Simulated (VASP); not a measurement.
Input of a VASP 6.6.1 run:

The input INCAR:

```
ALGO     = Normal         # electronic algorithm
EDIFF    = 1E-6           # SCF threshold, eV
ENCUT    = 500            # plane-wave cutoff, eV
GGA      = PE             # functional
GGA_COMPAT= False        
ISIF     = 2              # what is computed and relaxed
ISMEAR   = 1              # smearing method
LASPH    = True           # aspherical terms in the spheres
LCHARG   = False          # write CHGCAR
LREAL    = False          # projectors in reciprocal space
LWAVE    = False          # write WAVECAR
NBANDS   = 15             # bands
NELM     = 120            # most SCF steps
PREC     = Accurate       # precision mode
SIGMA    = 0.05           # smearing width, eV
```

Contents of KPOINTS:

```
k-points
0
Gamma
  4 4 4
```

POSCAR

```
CsBr
1.0
    0.0000000000      4.0917654322      4.0917654322
    4.0917654322      0.0000000000      4.0917654322
    4.0917654322      4.0917654322      0.0000000000
Cs Br
1 1
Direct
    0.0000000000      0.0000000000      0.0000000000
    0.2500000000      0.2500000000      0.2500000000
```

Potentials or basis: VASP PAW PBE potentials, release 64 (Cs_sv, Br).

Launch:

```console
$ cat potpaw_PBE.64/Cs_sv/POTCAR potpaw_PBE.64/Br/POTCAR > POTCAR
$ mpirun -np 1 vasp_std > vasp.out
```

Problem. What does it give for the pressure?

Solution. 0.0 GPa.

Problem. What does it give for the band gap on the k mesh?

Solution. 3.97 eV (least direct gap 4.15 eV).

Caveat: the structure was generated, so it needn't be the stable form of CsBr; spin-orbit coupling is left out, which moves the levels of the heavy elements. A k mesh can miss the band edges.

Cost: the PBE single point behind this (2 atoms in its input) took 31 s (wall time) on one MPI rank of Intel Xeon 8259CL. The host was shared with other jobs, which can slow a run.
